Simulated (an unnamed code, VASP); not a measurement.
Ge in VASP and in the unnamed code

```xyz
2
Lattice="-0.0005 -0.0001 -2.6432 2.8284 -0.0007 -0.0006 0.0006 -4.9287 0.0002" Properties=species:S:1:pos:R:3 pbc="T T T"
Ge    1.4515   -0.0004    0.0000
Ge   -0.0370   -2.4643   -0.0002
```

Change from the starting cell: all atoms moved at random, sigma 0.1 Å a component, cell strained at random, sigma 0.01; relaxed back.

Alike in both runs: functional PBEsol; k mesh 12 × 12 × 8; occupations gaussian, width 0.15 eV; no spin polarisation.

The unnamed code relaxed the structure, and its values are those at the end. VASP's run is a single point on that final structure, the one shown.

```csv
,VASP,unnamed code
version,VASP 6.6.1,unnamed code
potentials or method,"VASP PAW PBE potentials, release 64 (Ge_d)","scalar-relativistic, plane waves, PAW"
plane-wave cutoff (eV),520,420
valence electrons in the cell,28,28
```

```tsv
	VASP	unnamed code	unnamed code less VASP
gap on the k mesh at the Fermi level (eV)	none	none	-
pressure (GPa)	-0.1	0.0	+0.09
```

VASP's potentials were made for PBE, not for PBEsol. A gap of «none» marks a metal or a gap that the smearing closes. With one functional, cell and mesh, what is left measures potentials, basis and numerics.

Time and hardware:

|  | VASP | unnamed code |
| --- | --- | --- |
| wall time | not given | 6.2 min |
| run on | 1 core | 1 thread |
| processor | AMD EPYC 9R45 (Zen 5) | virtual AMD Turin (Zen 5) |
| launch command | `mpirun -np 1 vasp_std > vasp.out` | `dft run input.yaml --threads 1 --pin off --max-ram 2560MiB --backend cpu --events-out ev --progress --plain --runs-dir out` |

Each run was timed once on a shared host, so it is rough. The unnamed code's time covers its whole relaxation, of 15 steps. The unnamed code was a development build. These times show the scale of the cost.
